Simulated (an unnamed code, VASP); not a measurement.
**WSeS in VASP and in the unnamed code**

Contents of POSCAR:

```
WSeS
1.0
    3.2467161899      0.0000000000      0.0000000000
   -1.6233580950      2.8117386993      0.0000000000
    0.0000000000      0.0000000000     31.0351730800
W S Se
1 1 1
Direct
    0.3333333333      0.6666666667      0.2918038815
    0.6666666667      0.3333333333      0.3409670598
    0.6666666667      0.3333333333      0.2372097072
```

File INCAR.step1:

```
SYSTEM = WSeS
ALGO = Normal
DIPOL = 0.5 0.5 0.290
EDIFF = 1E-5
ENCUT = 400
GGA = PE
GGA_COMPAT = .False.
IDIPOL = 3
ISIF = 2
ISMEAR = 0
LASPH = .True.
LCHARG = .False.
LDIPOL = .True.
LREAL = .False.
LWAVE = .True.
NBANDS = 20
NELM = 120
NELMDL = -8
PREC = Accurate
SIGMA = 0.01
```

INCAR.step2

```
SYSTEM = WSeS
ALGO = Normal
DIPOL = 0.5 0.5 0.290
EDIFF = 1E-6
ENCUT = 400
GGA = PE
GGA_COMPAT = .False.
HFSCREEN = 0.2079
IDIPOL = 3
ISIF = 2
ISMEAR = 0
ISTART = 1
LASPH = .True.
LCHARG = .False.
LDIPOL = .True.
LHFCALC = .True.
LREAL = .False.
LWAVE = .False.
NBANDS = 20
NELM = 120
PREC = Accurate
PRECFOCK = Normal
SIGMA = 0.01
```

KPOINTS

```
k-points
0
Gamma
  6 6 1
  0 0 0
```

Input for the unnamed code:

```yaml
crystal:
  lattice:
    - [3.2467161899, 0.0, 0.0]
    - [-1.623358095, 2.8117386993, 0.0]
    - [0.0, 0.0, 31.03517308]
  atoms:
    - { symbol: W, position: [0.3333333333, 0.6666666667, 0.2918038815] }
    - { symbol: S, position: [0.6666666667, 0.3333333333, 0.3409670598] }
    - { symbol: Se, position: [0.6666666667, 0.3333333333, 0.2372097072] }
  periodic: [true, true, false]
kpoints:
  mp_grid: { grid: [6, 6, 1] }
  band_path:
    path: [[0.0, 0.0, 0.0], [0.5, 0.0, 0.0], [0.3333333333, 0.3333333333, 0.0]]
    npoints: 1
hamiltonian:
  xc: hse06
scf:
  occupations: { method: fixed }
  n_extra_bands: 4
output:
  forces: true
  stress: true
  eigenvalues: true
```

Alike in both runs: task single point; functional HSE06; k mesh 6 × 6 × 1; no spin polarisation.

|  | VASP | unnamed code |
| --- | --- | --- |
| version | VASP 6.6.1 | unnamed code |
| potentials or method | VASP PAW PBE potentials, release 64 (W_sv, S, Se) | plane waves, PAW |
| plane-wave cutoff (eV) | 400 | 420 |
| occupations | gaussian, width 0.01 eV | fixed |
| valence electrons in the cell | 26 | 36 |

|  | VASP | unnamed code | unnamed code less VASP |
| --- | --- | --- | --- |
| gap on the k mesh at the Fermi level (eV) | 2.15 | 2.15 | +0.006 |
| rms of the force components (eV/Å) | 0.108 | 0.088 | -0.0199 |

Atom by atom the forces differ by 0.022 eV/Å (rms over components). VASP's potentials hold 26 valence electrons a cell and the unnamed code's 36, so a difference there can come from the potentials and not from the codes. The unnamed code's warnings: stress exchange threshold loose, stress scf threshold loose.

Neither program's run includes spin-orbit coupling.

Time and hardware:

|  | VASP | unnamed code |
| --- | --- | --- |
| wall time | not given | 37 s |
| run on | 1 core | 2 threads |
| processor | AMD EPYC 7R13 (Zen 3) | AMD EPYC 7R13 (Zen 3) |
| GPUs | none | 1 NVIDIA H100 GPU |
| launch command | `mpirun -np 1 vasp_std > vasp.out` | not recorded |

Each run was timed once on a host shared with other jobs, which can slow it. A run may also have computed things that aren't shown. The unnamed code was a development build. These times show the scale of the cost.
